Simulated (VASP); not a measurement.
# Ti in VASP: single point with PBE

Aim: the single point of Ti with PBE.

Everything below comes from runs of VASP 6.6.1. Logs are shortened: lines on timing, memory, paths and dates and some standing lists are left out, and cuts for length are marked.

## Step 1: The cell of the first run

The cell holds a slab with vacuum, 4 atoms: a = 2.938 Å, b = 2.938 Å, c = 22.405 Å, α = 90.00°, β = 90.00°, γ = 120.00°.

## Step 2: Single point, PBE

Input file INCAR:

```
SYSTEM = Ti
PREC     = Accurate       ! precision mode
ENCUT    = 400            ! plane-wave cutoff, eV
EDIFF    = 1E-6           ! SCF threshold, eV
ISMEAR   = 0              ! smearing method
SIGMA    = 0.1            ! smearing width, eV
LREAL    = .False.        ! projectors in reciprocal space
LASPH    = .True.         ! aspherical terms in the spheres
NELM     = 120            ! most SCF steps
ALGO     = Normal         ! electronic algorithm
ISIF     = 2              ! what is computed and relaxed
LWAVE    = .False.        ! write WAVECAR
LCHARG   = .False.        ! write CHGCAR
LDIPOL   = .True.       
IDIPOL   = 3            
DIPOL    = 0.5 0.5 0.334
GGA      = PE             ! functional
NBANDS   = 32             ! bands
GGA_COMPAT= .False.      
NELMDL   = -8
```

Input file KPOINTS:

```
Automatic mesh
0
Gamma
  9 9 1
  0 0 0
```

Input file POSCAR:

```
Ti
1.0
    2.9384580613      0.0000000000      0.0000000000
   -1.4692290307      2.5447793290      0.0000000000
    0.0000000000      0.0000000000     22.4046135985
Ti
4
Direct
    0.6666666667      0.3333333333      0.1785346568
    0.3333333333      0.6666666667      0.2823220753
    0.6666666667      0.3333333333      0.3901862329
    0.3333333333      0.6666666667      0.4867128616
```

Potentials or basis: VASP PAW PBE potentials, release 64 (Ti_sv).

The run is started by

```bash
$ cat potpaw_PBE.64/Ti_sv/POTCAR > POTCAR
$ mpirun -np 1 vasp_std > vasp.out
```

OUTCAR:

```text
SYSTEM = Ti
   PREC = Accurate
   ENCUT = 400
   EDIFF = 1E-6
   ISMEAR = 0
   LREAL = .False.
   LASPH = .True.
   NELM = 120
   ISIF = 2
   GGA = PE
   NELMDL = -8

 ion  position               nearest neighbor table
   1  0.667  0.333  0.179-   2 2.88   2 2.88   2 2.88
   2  0.333  0.667  0.282-   1 2.88   1 2.88   1 2.88
   3  0.667  0.333  0.390-   4 2.75   4 2.75   4 2.75
   4  0.333  0.667  0.487-   3 2.75   3 2.75   3 2.75

  LATTYP: Found a hexagonal cell.
 ALAT       =     2.9384580613
 C/A-ratio  =     7.6246157444

  Lattice vectors:

 A1 = (   2.9384580613,   0.0000000000,   0.0000000000)
 A2 = (  -1.4692290307,   2.5447793290,   0.0000000000)
 A3 = (   0.0000000000,   0.0000000000,  22.4046135985)

Analysis of symmetry for initial positions (statically):
=====================================================================
 Subroutine PRICEL returns:
 Original cell was already a primitive cell.

 Routine SETGRP: Setting up the symmetry group for a
 hexagonal supercell.

 Subroutine GETGRP returns: Found  6 space group operations
 (whereof  6 operations were pure point group operations)
 out of a pool of 24 trial point group operations.

The static configuration has the point symmetry C_3v.

Analysis of symmetry for dynamics (positions and initial velocities):
=====================================================================
 Subroutine PRICEL returns:
 Original cell was already a primitive cell.

 Routine SETGRP: Setting up the symmetry group for a
 hexagonal supercell.

 Subroutine GETGRP returns: Found  6 space group operations
 (whereof  6 operations were pure point group operations)
 out of a pool of 24 trial point group operations.

The dynamic configuration has the point symmetry C_3v.

 Subroutine INISYM returns: Found  6 space group operations
 (whereof  6 operations are pure point group operations),
 and found     1 'primitive' translations

----------------------------------------------------------------------------------------

                                     Primitive cell

  volume of cell :     167.5356

  direct lattice vectors                    reciprocal lattice vectors
     2.938458061  0.000000000  0.000000000     0.340314539  0.196480691  0.000000000
    -1.469229031  2.544779329  0.000000000     0.000000000  0.392961381  0.000000000
     0.000000000  0.000000000 22.404613598     0.000000000  0.000000000  0.044633664

  length of vectors
     2.938458061  2.938458061 22.404613598     0.392961381  0.392961381  0.044633664

  position of ions in fractional coordinates (direct lattice)
     0.666666667  0.333333333  0.178534657
     0.333333333  0.666666667  0.282322075
     0.666666667  0.333333333  0.390186233
     0.333333333  0.666666667  0.486712862

  ion indices of the primitive-cell ions
   primitive index   ion index
                 1           1
                 2           2
                 3           3
                 4           4

----------------------------------------------------------------------------------------

 KPOINTS: Automatic mesh

Automatic generation of k-mesh.
 Grid dimensions read from file:
 generate k-points for:    9    9    1

 Generating k-lattice:

  Cartesian coordinates                     Fractional coordinates (reciprocal lattice)
     0.037812727  0.021831188  0.000000000     0.111111111  0.000000000  0.000000000
     0.000000000  0.043662376  0.000000000     0.000000000  0.111111111  0.000000000
     0.000000000  0.000000000  0.044633664     0.000000000  0.000000000  1.000000000

  Length of vectors
     0.043662376  0.043662376  0.044633664

  Shift w.r.t. Gamma in fractional coordinates (k-lattice)
     0.000000000  0.000000000  0.000000000

 Subroutine IBZKPT returns following result:
 ===========================================

 Found     12 irreducible k-points:

 Following reciprocal coordinates:
            Coordinates               Weight
  0.000000  0.000000  0.000000      1.000000
  0.111111 -0.000000  0.000000      6.000000
  0.222222  0.000000  0.000000      6.000000
  0.333333 -0.000000  0.000000      6.000000
  0.444444  0.000000  0.000000      6.000000
  0.111111  0.111111  0.000000      6.000000
  0.222222  0.111111  0.000000     12.000000
  0.333333  0.111111  0.000000     12.000000
  0.444444  0.111111  0.000000      6.000000
  0.222222  0.222222  0.000000      6.000000
  0.333333  0.222222  0.000000     12.000000
  0.333333  0.333333  0.000000      2.000000
   k-points           NKPTS =     12   k-points in BZ     NKDIM =     12   number of bands    NBANDS=     32
   number of dos      NEDOS =    301   number of ions     NIONS =      4
   total plane-waves  NPLWV =  60000
   dimension x,y,z NGX =    20 NGY =   20 NGZ =  150
   dimension x,y,z NGXF=    40 NGYF=   40 NGZF=  300
   ions per type =               4
   NGX,Y,Z   is equivalent  to a cutoff of  11.32, 11.32, 11.13 a.u.
   NGXF,Y,Z  is equivalent  to a cutoff of  22.63, 22.63, 22.26 a.u.
 SYSTEM =  Ti
   PREC   = accura    normal or accurate (medium, high low for compatibility)
   ISTART =      0    job   : 0-new  1-cont  2-samecut
   ICHARG =      2    charge: 1-file 2-atom 10-const
   ISPIN  =      1    spin polarized calculation?
   LNONCOLLINEAR =      F non collinear calculations
   LSORBIT =      F    spin-orbit coupling
   LASPH  =      T    aspherical Exc in radial PAW
   ENCUT  =  400.0 eV  29.40 Ry    5.42 a.u.   4.79  4.79 36.54*2*pi/ulx,y,z
   NELM   =    120;   NELMIN=  2; NELMDL= -8     # of ELM steps
   EDIFF  = 0.1E-05   stopping-criterion for ELM
   LREAL  =      F    real-space projection
   EDIFFG = 0.1E-04   stopping-criterion for IOM
   NSW    =      0    number of steps for IOM
   IBRION =     -1    ionic relax: 0-MD 1-quasi-New 2-CG
   NFREE  =      0    steps in history (QN), initial steepest desc. (CG)
   ISIF   =      2    stress and relaxation
   ISYM   =      2    0-nonsym 1-usesym 2-fastsym
   POTIM  = 0.5000    time-step for ionic-motion
   TEBEG  =    0.0;   TEEND  =   0.0 temperature during run
   PSTRESS=    0.0 pullay stress
   NELECT =      48.0000    total number of electrons
   NUPDOWN=      -1.0000    fix difference up-down
   EMIN   =  10.00;   EMAX   =-10.00  energy-range for DOS
   EFERMI =   0.00;   METHOD = LEGACY
   ISMEAR =     0;   SIGMA  =   0.10  broadening in eV -4-tet -1-fermi 0-gaus
   EFERMI_NEDOS =   21; number of points for ismear=-14 and -15
   IALGO  =     38    algorithm
   IMIX   =      4    mixing-type and parameters
     AMIX     =   0.40;   BMIX     =  1.00
     AMIX_MAG =   1.60;   BMIX_MAG =  1.00
  volume/ion in A,a.u.               =      41.88       282.65
  Fermi-wavevector in a.u.,A,eV,Ry     =   1.079244  2.039475 15.847619  1.164767
  Thomas-Fermi vector in A             =   2.215204
   LORBIT       =      0    0 simple, 1 ext, 2 COOP (PROOUT), +10 PAW based schemes
   GGA     = PE    functional components
   LHFCALC =     F    Hartree Fock is set to
   AEXX    =    0.0000 exact exchange contribution
   IVDW    =     0    specifies the selected vdW correction
   LEPSILON=     F    determine dielectric tensor
   LRPA    =     F    only Hartree local field effects (RPA)
 non-spin polarized calculation
 Gauss-broadening in eV      SIGMA  =   0.10
  energy-cutoff  :      400.00
  volume of cell :      167.54
 maximum number of plane-waves:      3085
 NGX is ok and might be reduce to    20

 dipolmoment           0.000000      0.000000      0.000268 electrons x Angstroem

 number of electron      47.9999987 magnetization

 dipolmoment           0.000000      0.000000     -0.004192 electrons x Angstroem

 Free energy of the ion-electron system (eV)
  ---------------------------------------------------
  ext. energy  EPLUGINS =         0.00000000
  ---------------------------------------------------
  free energy    TOTEN  =       -29.43326697 eV

  energy without entropy =      -29.38286627  energy(sigma->0) =      -29.40806662

 E-fermi :   1.0199     XC(G=0):  -5.6926

 val. band max:        0.9902133152   @ k =   0.3333  -0.0000   0.0000
 cond. band min:       1.0549326777   @ k =   0.1111   0.1111   0.0000
 fundamental gap:      0.0647193625
 Fermi energy:         1.0198792112

 k-point     1 :       0.0000    0.0000    0.0000
  band No.  band energies     occupation
      1     -55.9704      2.00000
      2     -55.8949      2.00000
      3     -55.7551      2.00000
      4     -55.6551      2.00000
      5     -32.4214      2.00000
      6     -32.3528      2.00000
[... 24 lines left out ...]
     31       2.0848      0.00000
     32       2.1185      0.00000

 k-point     2 :       0.1111   -0.0000    0.0000
  band No.  band energies     occupation
      1     -55.9614      2.00000
      2     -55.8848      2.00000
      3     -55.7466      2.00000
      4     -55.6486      2.00000
      5     -32.4023      2.00000
      6     -32.3430      2.00000
[... 24 lines left out ...]
     31       2.0095      0.00000
     32       2.1269      0.00000

 k-point     3 :       0.2222    0.0000    0.0000
  band No.  band energies     occupation
      1     -55.9389      2.00000
      2     -55.8595      2.00000
      3     -55.7256      2.00000
      4     -55.6327      2.00000
      5     -32.3555      2.00000
      6     -32.3221      2.00000
[... 24 lines left out ...]
     31       2.4522      0.00000
     32       2.5708      0.00000

 k-point     4 :       0.3333   -0.0000    0.0000
  band No.  band energies     occupation
      1     -55.9135      2.00000
      2     -55.8308      2.00000
      3     -55.7015      2.00000
      4     -55.6152      2.00000
      5     -32.3286      2.00000
      6     -32.3131      2.00000
[... 234 lines left out ...]
     31       2.9141      0.00000
     32       3.0228      0.00000

 k-point    11 :       0.3333    0.2222    0.0000
  band No.  band energies     occupation
      1     -55.8895      2.00000
      2     -55.8035      2.00000
      3     -55.6784      2.00000
      4     -55.5989      2.00000
      5     -32.3389      2.00000
      6     -32.3071      2.00000
[... 24 lines left out ...]
     31       2.9986      0.00000
     32       3.4274      0.00000

 k-point    12 :       0.3333    0.3333    0.0000
  band No.  band energies     occupation
      1     -55.8849      2.00000
      2     -55.7984      2.00000
      3     -55.6740      2.00000
      4     -55.5958      2.00000
      5     -32.2844      2.00000
      6     -32.2805      2.00000
[... 24 lines left out ...]
     31       3.0279      0.00000
     32       3.4741      0.00000

------------------------ aborting loop because EDIFF is reached ----------------------------------------

 vacuum level on the upper side and lower side of the slab       (xc-potential included)        -0.250        -0.174

  FORCE on cell =-STRESS in cart. coord.  units (eV):
  Direction    XX          YY          ZZ          XY          YZ          ZX
  --------------------------------------------------------------------------------------
  -------------------------------------------------------------------------------------
  Total       -1.5782359     -1.5782359     -1.8595997      0.0000000      0.0000000     -0.0000000
  in kB      -15.0929948    -15.0929948    -17.7837344      0.0000000      0.0000000     -0.0000000
  external PRESSURE =     -15.9899080 kB  Pullay stress =       0.0000000 kB

 VOLUME and BASIS-vectors are now :
 -----------------------------------------------------------------------------
  energy-cutoff  :      400.00
  volume of cell :      167.54
      direct lattice vectors                 reciprocal lattice vectors
     2.938458061  0.000000000  0.000000000     0.340314539  0.196480691  0.000000000
    -1.469229031  2.544779329  0.000000000     0.000000000  0.392961381  0.000000000
     0.000000000  0.000000000 22.404613598     0.000000000  0.000000000  0.044633664

 POSITION                                       TOTAL-FORCE (eV/Angst)
 -----------------------------------------------------------------------------------
      1.46923      0.84826      4.00000         0.000000     -0.000000      0.598988
     -0.00000      1.69652      6.32532        -0.000000      0.000000     -0.549655
      1.46923      0.84826      8.74197        -0.000000      0.000000     -0.068652
     -0.00000      1.69652     10.90461        -0.000000      0.000000      0.019319
 -----------------------------------------------------------------------------------
    total drift:                               -0.000000      0.000000     -0.000277

  FREE ENERGIE OF THE ION-ELECTRON SYSTEM (eV)
  ---------------------------------------------------
  free  energy   TOTEN  =       -29.4332669669 eV

  energy  without entropy=      -29.3828662651  energy(sigma->0) =      -29.40806662

 vacuum level on the upper side and lower side of the slab         5.264         5.336
```

Run time: 1.9 min. Hardware: 1 thread of Intel Xeon 8481C, shared host; peak memory 0.24 GiB.

What came out:

```yaml
Free_energy: -29.4333 eV
Largest_force: 0.599 eV/Å
Band_gap_on_the_k_mesh: zero (bands 24 and 25 overlap by 0.94 eV)
```

Forces on the atoms (eV/Å):
```
Ti   0.000  0.000  0.599
Ti   0.000  0.000 -0.550
Ti   0.000  0.000 -0.069
Ti   0.000  0.000  0.019
```

The gap in the log of VASP goes by the Fermi energy; the results here count the filled bands.